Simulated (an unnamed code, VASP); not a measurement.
## NaI in VASP and in the unnamed code

```
CELL_PARAMETERS angstrom
0.00000 3.23640 3.23640
3.66102 0.00000 3.23640
3.66102 3.23640 0.00000
ATOMIC_POSITIONS crystal
Na 0.00000 0.00000 0.00000
I 0.50000 0.50000 0.50000
```

Change from the starting cell: strain +0.1312 x Voigt [1, 0, 0, 0, 0, 0], atoms carried along.

Alike in both runs: task single point; functional PBE; k mesh 6 × 6 × 6; occupations gaussian, width 0.05 eV; no spin polarisation.

```csv
,VASP,unnamed code
version,VASP 6.6.1,unnamed code
potentials or method,"VASP PAW PBE potentials, release 64 (Na_pv, I)","scalar-relativistic, plane waves, PAW"
plane-wave cutoff (eV),500,420
valence electrons in the cell,14,26
```

The unnamed code gave:

```
gap on the k mesh at the Fermi level (eV)                     : 3.35
least direct gap on the mesh (eV)                             : 3.35
pressure (GPa)                                                : -0.8
traceless stress, the component that is largest in VASP (GPa) : -0.72
```

Q: Estimate VASP's values.

A: gap on the k mesh at the Fermi level (eV): 3.34; least direct gap on the mesh (eV): 3.34; pressure (GPa): -0.8; traceless stress, the component that is largest in VASP (GPa): -0.72.

With one functional, cell and mesh, what is left measures potentials, basis and numerics. VASP's potentials hold 14 valence electrons a cell and the unnamed code's 26, so a difference there can come from the potentials and not from the codes.

Spin-orbit coupling is off throughout.

Cost of the runs:

|  | VASP | unnamed code |
| --- | --- | --- |
| wall time | not given | 2.4 s |
| run on | 1 core | 1 thread |
| processor | Intel Xeon 8259CL | Arm Neoverse V2 |
| launch command | `mpirun -np 1 vasp_std > vasp.out` | `dft run input.yaml --threads 1 --pin off --max-ram 2560MiB --backend cpu --events-out ev --progress --plain --runs-dir out` |

Each run was timed once on a shared host, so it is rough. A run may also have computed things that aren't shown. The unnamed code was a development build. These times show the scale of the cost.
